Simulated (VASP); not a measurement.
# Zr2TeS (R-3m) in VASP: single point with PBEsol

Aim: the single point of Zr2TeS with PBEsol.

All numbers are computed with VASP 6.6.1; they aren't measurements. Logs are shortened: lines on timing, memory, paths and dates and some standing lists are left out, and cuts for length are marked.

## (1) The cell of the first run

It takes space group R-3m (No. 166, trigonal). The conventional cell has a = 3.878 Å, b = 3.878 Å, c = 18.996 Å, α = 90.00°, β = 90.00°, γ = 120.00°. Zr (site symmetry 3m) has 3 Te at 2.74 Å and 3 S at 2.74 Å within 3.6 Å. Te (site symmetry -3m) has 6 Zr at 2.74 Å within 3.6 Å. Within 3.6 Å of S (site symmetry -3m) lie 6 Zr at 2.74 Å.

## (2) Single point, PBEsol

Input file INCAR:

```
SYSTEM = Zr2TeS
ALGO = Normal
EDIFF = 1E-6
ENCUT = 500
GGA = PS
GGA_COMPAT = .FALSE.
ISIF = 2
ISMEAR = 0
LASPH = .TRUE.
LCHARG = .FALSE.
LREAL = .FALSE.
LWAVE = .FALSE.
NBANDS = 26
NELM = 120
PREC = Accurate
SIGMA = 0.1
```

Input file KPOINTS:

```
k-points
0
G
  6 6 6
  0 0 0
```

Input file POSCAR:

```
Zr2TeS
1.0
    1.9387902078      1.1193610484      6.3320623031
   -1.9387902078      1.1193610484      6.3320623031
    0.0000000000     -2.2387220967      6.3320623031
Zr Te S
2 1 1
Direct
    0.2500000000      0.2500000000      0.2500000000
    0.7500000000      0.7500000000      0.7500000000
    0.0000000000      0.0000000000      0.0000000000
    0.5000000000      0.5000000000      0.5000000000
```

Potentials or basis: VASP PAW PBE potentials, release 64 (Zr_sv, Te, S).

Started as:

```console
> cat potpaw_PBE.64/Zr_sv/POTCAR potpaw_PBE.64/Te/POTCAR potpaw_PBE.64/S/POTCAR > POTCAR
> mpirun -np 1 vasp_std > vasp.out
```

OUTCAR:

```text
SYSTEM = Zr2TeS
   EDIFF = 1E-6
   ENCUT = 500
   GGA = PS
   ISIF = 2
   ISMEAR = 0
   LASPH = .TRUE.
   LREAL = .FALSE.
   NELM = 120
   PREC = Accurate

 ion  position               nearest neighbor table
   1  0.250  0.250  0.250-   3 2.74   4 2.74   3 2.74   3 2.74   4 2.74   4 2.74   2 3.88   2 3.88
                             2 3.88   2 3.88   2 3.88   2 3.88
   2  0.750  0.750  0.750-   4 2.74   3 2.74   4 2.74   4 2.74   3 2.74   3 2.74   1 3.88   1 3.88
                             1 3.88   1 3.88   1 3.88   1 3.88
   3  0.000  0.000  0.000-   2 2.74   1 2.74   2 2.74   2 2.74   1 2.74   1 2.74
   4  0.500  0.500  0.500-   1 2.74   2 2.74   1 2.74   1 2.74   2 2.74   2 2.74

  LATTYP: Found a trigonal (rhomboedric) cell.
 ALAT       =     6.7161662901
 COS(alpha) =     0.8333333333

  Lattice vectors:

 A1 = (   1.9387902078,   1.1193610484,   6.3320623031)
 A2 = (  -1.9387902078,   1.1193610484,   6.3320623031)
 A3 = (   0.0000000000,  -2.2387220967,   6.3320623031)

Analysis of symmetry for initial positions (statically):
=====================================================================
 Subroutine PRICEL returns:
 Original cell was already a primitive cell.

 Routine SETGRP: Setting up the symmetry group for a
 trigonal (rhombohedral) supercell.

 Subroutine GETGRP returns: Found 12 space group operations
 (whereof 12 operations were pure point group operations)
 out of a pool of 12 trial point group operations.

The static configuration has the point symmetry D_3d.

Analysis of symmetry for dynamics (positions and initial velocities):
=====================================================================
 Subroutine PRICEL returns:
 Original cell was already a primitive cell.

 Routine SETGRP: Setting up the symmetry group for a
 trigonal (rhombohedral) supercell.

 Subroutine GETGRP returns: Found 12 space group operations
 (whereof 12 operations were pure point group operations)
 out of a pool of 12 trial point group operations.

The dynamic configuration has the point symmetry D_3d.

 Subroutine INISYM returns: Found 12 space group operations
 (whereof 12 operations are pure point group operations),
 and found     1 'primitive' translations

----------------------------------------------------------------------------------------

                                     Primitive cell

  volume of cell :      82.4513

  direct lattice vectors                    reciprocal lattice vectors
     1.938790208  1.119361048  6.332062303     0.257892782  0.148894467  0.052642144
    -1.938790208  1.119361048  6.332062303    -0.257892782  0.148894467  0.052642144
     0.000000000 -2.238722097  6.332062303     0.000000000 -0.297788934  0.052642144

  length of vectors
     6.716166290  6.716166290  6.716166290     0.302406092  0.302406092  0.302406092

  position of ions in fractional coordinates (direct lattice)
     0.250000000  0.250000000  0.250000000
     0.750000000  0.750000000  0.750000000
     0.000000000  0.000000000  0.000000000
     0.500000000  0.500000000  0.500000000

  ion indices of the primitive-cell ions
   primitive index   ion index
                 1           1
                 2           2
                 3           3
                 4           4

----------------------------------------------------------------------------------------

 KPOINTS: k-points

Automatic generation of k-mesh.
 Grid dimensions read from file:
 generate k-points for:    6    6    6

 Generating k-lattice:

  Cartesian coordinates                     Fractional coordinates (reciprocal lattice)
     0.042982130  0.024815744  0.008773691     0.166666667  0.000000000  0.000000000
    -0.042982130  0.024815744  0.008773691     0.000000000  0.166666667  0.000000000
     0.000000000 -0.049631489  0.008773691     0.000000000  0.000000000  0.166666667

  Length of vectors
     0.050401015  0.050401015  0.050401015

  Shift w.r.t. Gamma in fractional coordinates (k-lattice)
     0.000000000  0.000000000  0.000000000

 Subroutine IBZKPT returns following result:
 ===========================================

 Found     32 irreducible k-points:

 Following reciprocal coordinates:
            Coordinates               Weight
  0.000000  0.000000  0.000000      1.000000
  0.166667 -0.000000 -0.000000      6.000000
  0.333333  0.000000  0.000000      6.000000
  0.500000 -0.000000  0.000000      3.000000
  0.166667  0.166667 -0.000000      6.000000
  0.333333  0.166667 -0.000000     12.000000
[... 16 lines left out ...]
  0.500000  0.500000  0.166667      6.000000
 -0.333333  0.500000  0.166667     12.000000
 [... further k-points ...]
   k-points           NKPTS =     32   k-points in BZ     NKDIM =     32   number of bands    NBANDS=     26
   number of dos      NEDOS =    301   number of ions     NIONS =      4
   total plane-waves  NPLWV = 125000
   dimension x,y,z NGX =    50 NGY =   50 NGZ =   50
   dimension x,y,z NGXF=   100 NGYF=  100 NGZF=  100
   ions per type =               2   1   1
   NGX,Y,Z   is equivalent  to a cutoff of  12.38, 12.38, 12.38 a.u.
   NGXF,Y,Z  is equivalent  to a cutoff of  24.75, 24.75, 24.75 a.u.
 SYSTEM =  Zr2TeS
   PREC   = accura    normal or accurate (medium, high low for compatibility)
   ISTART =      0    job   : 0-new  1-cont  2-samecut
   ICHARG =      2    charge: 1-file 2-atom 10-const
   ISPIN  =      1    spin polarized calculation?
   LNONCOLLINEAR =      F non collinear calculations
   LSORBIT =      F    spin-orbit coupling
   LASPH  =      T    aspherical Exc in radial PAW
   ENCUT  =  500.0 eV  36.75 Ry    6.06 a.u.  12.25 12.25 12.25*2*pi/ulx,y,z
   NELM   =    120;   NELMIN=  2; NELMDL= -5     # of ELM steps
   EDIFF  = 0.1E-05   stopping-criterion for ELM
   LREAL  =      F    real-space projection
   EDIFFG = 0.1E-04   stopping-criterion for IOM
   NSW    =      0    number of steps for IOM
   IBRION =     -1    ionic relax: 0-MD 1-quasi-New 2-CG
   NFREE  =      0    steps in history (QN), initial steepest desc. (CG)
   ISIF   =      2    stress and relaxation
   ISYM   =      2    0-nonsym 1-usesym 2-fastsym
   POTIM  = 0.5000    time-step for ionic-motion
   TEBEG  =    0.0;   TEEND  =   0.0 temperature during run
   PSTRESS=    0.0 pullay stress
   NELECT =      36.0000    total number of electrons
   NUPDOWN=      -1.0000    fix difference up-down
   EMIN   =  10.00;   EMAX   =-10.00  energy-range for DOS
   EFERMI =   0.00;   METHOD = LEGACY
   ISMEAR =     0;   SIGMA  =   0.10  broadening in eV -4-tet -1-fermi 0-gaus
   EFERMI_NEDOS =   21; number of points for ismear=-14 and -15
   IALGO  =     38    algorithm
   IMIX   =      4    mixing-type and parameters
     AMIX     =   0.40;   BMIX     =  1.00
     AMIX_MAG =   1.60;   BMIX_MAG =  1.00
  volume/ion in A,a.u.               =      20.61       139.10
  Fermi-wavevector in a.u.,A,eV,Ry     =   1.241966  2.346976 20.986722  1.542481
  Thomas-Fermi vector in A             =   2.376341
   LORBIT       =      0    0 simple, 1 ext, 2 COOP (PROOUT), +10 PAW based schemes
   GGA     = PS    functional components
   LHFCALC =     F    Hartree Fock is set to
   AEXX    =    0.0000 exact exchange contribution
   IVDW    =     0    specifies the selected vdW correction
   LEPSILON=     F    determine dielectric tensor
   LRPA    =     F    only Hartree local field effects (RPA)
 non-spin polarized calculation
 Gauss-broadening in eV      SIGMA  =   0.10
  energy-cutoff  :      500.00
  volume of cell :       82.45
 maximum number of plane-waves:      2117
 NGX is ok and might be reduce to    50
   NGX = 25   NGY = 25   NGZ = 25

 number of electron      35.9999999 magnetization

 Free energy of the ion-electron system (eV)
  ---------------------------------------------------
  ext. energy  EPLUGINS =         0.00000000
  ---------------------------------------------------
  free energy    TOTEN  =       -29.35175617 eV

  energy without entropy =      -29.33804067  energy(sigma->0) =      -29.34489842

 E-fermi :  10.7080     XC(G=0): -11.2270

 val. band max:       10.6917904923   @ k =   0.3333   0.3333   0.3333
 cond. band min:      10.7185401927   @ k =   0.3333   0.3333   0.0000
 fundamental gap:      0.0267497004
 Fermi energy:        10.7079894112

 k-point     1 :       0.0000    0.0000    0.0000
  band No.  band energies     occupation
      1     -39.1759      2.00000
      2     -39.1609      2.00000
      3     -17.4712      2.00000
      4     -17.2453      2.00000
      5     -17.2453      2.00000
      6     -17.2419      2.00000
[... 18 lines left out ...]
     25      12.1964      0.00000
     26      13.5502      0.00000

 k-point     2 :       0.1667   -0.0000   -0.0000
  band No.  band energies     occupation
      1     -39.1724      2.00000
      2     -39.1592      2.00000
      3     -17.4457      2.00000
      4     -17.2879      2.00000
      5     -17.2770      2.00000
      6     -17.2549      2.00000
[... 18 lines left out ...]
     25      13.7258      0.00000
     26      14.1245      0.00000

 k-point     3 :       0.3333    0.0000    0.0000
  band No.  band energies     occupation
      1     -39.1646      2.00000
      2     -39.1567      2.00000
      3     -17.3933      2.00000
      4     -17.3632      2.00000
      5     -17.3597      2.00000
      6     -17.2740      2.00000
[... 18 lines left out ...]
     25      13.5935      0.00000
     26      14.2156      0.00000

 k-point     4 :       0.5000   -0.0000    0.0000
  band No.  band energies     occupation
      1     -39.1588      2.00000
      2     -39.1572      2.00000
      3     -17.4166      2.00000
      4     -17.4032      2.00000
      5     -17.3215      2.00000
      6     -17.3041      2.00000
[... 18 lines left out ...]
     25      13.3751      0.00000
     26      14.1159      0.00000

 k-point     5 :       0.1667    0.1667   -0.0000
  band No.  band energies     occupation
      1     -39.1722      2.00000
      2     -39.1595      2.00000
      3     -17.4429      2.00000
      4     -17.2932      2.00000
      5     -17.2781      2.00000
      6     -17.2614      2.00000
[... 18 lines left out ...]
     25      13.4125      0.00000
     26      14.1834      0.00000

 k-point     6 :       0.3333    0.1667   -0.0000
  band No.  band energies     occupation
      1     -39.1665      2.00000
      2     -39.1574      2.00000
      3     -17.4063      2.00000
      4     -17.3506      2.00000
      5     -17.3275      2.00000
      6     -17.2782      2.00000
[... 427 lines left out ...]
 k-point    21 :      -0.3333    0.3333    0.1667
  band No.  band energies     occupation
      1     -39.1587      2.00000
      2     -39.1574      2.00000
      3     -17.4248      2.00000
      4     -17.3948      2.00000
      5     -17.3131      2.00000
      6     -17.3077      2.00000
[... 18 lines left out ...]
     25      13.6947      0.00000
     26      14.2380      0.00000

 k-point    22 :      -0.1667    0.3333    0.1667
  band No.  band energies     occupation
      1     -39.1608      2.00000
      2     -39.1553      2.00000
      3     -17.4196      2.00000
      4     -17.3888      2.00000
      5     -17.3352      2.00000
      6     -17.3132      2.00000
[... 18 lines left out ...]
     25      13.2809      0.00000
     26      14.2623      0.00000

 k-point    23 :       0.5000    0.5000    0.1667
  band No.  band energies     occupation
      1     -39.1631      2.00000
      2     -39.1581      2.00000
      3     -17.4232      2.00000
      4     -17.3932      2.00000
      5     -17.3019      2.00000
      6     -17.2927      2.00000
[... 18 lines left out ...]
     25      13.8798      0.00000
     26      14.3062      0.00000

 k-point    24 :      -0.3333    0.5000    0.1667
  band No.  band energies     occupation
      1     -39.1596      2.00000
      2     -39.1565      2.00000
      3     -17.4364      2.00000
      4     -17.4005      2.00000
      5     -17.3195      2.00000
      6     -17.2978      2.00000
[... 18 lines left out ...]
     25      13.6559      0.00000
     26      14.0898      0.00000

 [... further k-points ...]

------------------------ aborting loop because EDIFF is reached ----------------------------------------

  FORCE on cell =-STRESS in cart. coord.  units (eV):
  Direction    XX          YY          ZZ          XY          YZ          ZX
  --------------------------------------------------------------------------------------
  -------------------------------------------------------------------------------------
  Total        1.8125266      1.8125266      1.5005798      0.0000000      0.0000000      0.0000000
  in kB       35.2206630     35.2206630     29.1589737      0.0000000      0.0000000      0.0000000
  external PRESSURE =      33.2000999 kB  Pullay stress =       0.0000000 kB

 VOLUME and BASIS-vectors are now :
 -----------------------------------------------------------------------------
  energy-cutoff  :      500.00
  volume of cell :       82.45
      direct lattice vectors                 reciprocal lattice vectors
     1.938790208  1.119361048  6.332062303     0.257892782  0.148894467  0.052642144
    -1.938790208  1.119361048  6.332062303    -0.257892782  0.148894467  0.052642144
     0.000000000 -2.238722097  6.332062303     0.000000000 -0.297788934  0.052642144

 POSITION                                       TOTAL-FORCE (eV/Angst)
 -----------------------------------------------------------------------------------
      0.00000      0.00000      4.74905         0.000000     -0.000000     -2.227685
      0.00000      0.00000     14.24714         0.000000      0.000000      2.227685
      0.00000      0.00000      0.00000         0.000000     -0.000000      0.000000
      0.00000      0.00000      9.49809        -0.000000      0.000000      0.000000
 -----------------------------------------------------------------------------------
    total drift:                                0.000000      0.000000     -0.000000

  FREE ENERGIE OF THE ION-ELECTRON SYSTEM (eV)
  ---------------------------------------------------
  free  energy   TOTEN  =       -29.3517561696 eV

  energy  without entropy=      -29.3380406697  energy(sigma->0) =      -29.34489842
```

Run time: 1.9 min. Hardware: 1 thread of Intel Xeon 8481C, shared host; peak memory 0.38 GiB.

What came out:

```yaml
Free_energy: -29.3518 eV
Pressure: 3.3 GPa
Largest_force: 2.228 eV/Å
Band_gap_on_the_k_mesh: zero (bands 18 and 19 overlap by 1.82 eV)
```

Forces in eV/Å, atoms in the order of the input:
```
Zr   0.000  0.000 -2.228
Zr   0.000  0.000  2.228
Te   0.000  0.000  0.000
S    0.000  0.000  0.000
```

Levels at points of the mesh, in eV from the Fermi level:
| k point | band 16 | band 17 | band 18 | band 19 | band 20 | band 21 |
| --- | --- | --- | --- | --- | --- | --- |
| (0.00, 0.00, 0.00) | -2.65 | -1.33 | -1.31 | -1.31 | -0.65 | -0.65 |
| (0.50, 0.00, 0.00) | -4.57 | -1.44 | -0.98 | 1.21 | 1.41 | 1.52 |
| (0.50, 0.50, 0.00) | -3.89 | -3.20 | 0.39 | 1.00 | 1.02 | 1.47 |
| (0.50, 0.50, 0.50) | -4.21 | -0.53 | -0.46 | -0.46 | -0.38 | -0.27 |

Caveat: the cell stands under pressure; the PAW data sets were made with another functional, which shifts forces and pressure a little; spin-orbit coupling is left out, which moves the levels of the heavy elements.

The gap in the log of VASP goes by the Fermi energy; the results here count the filled bands.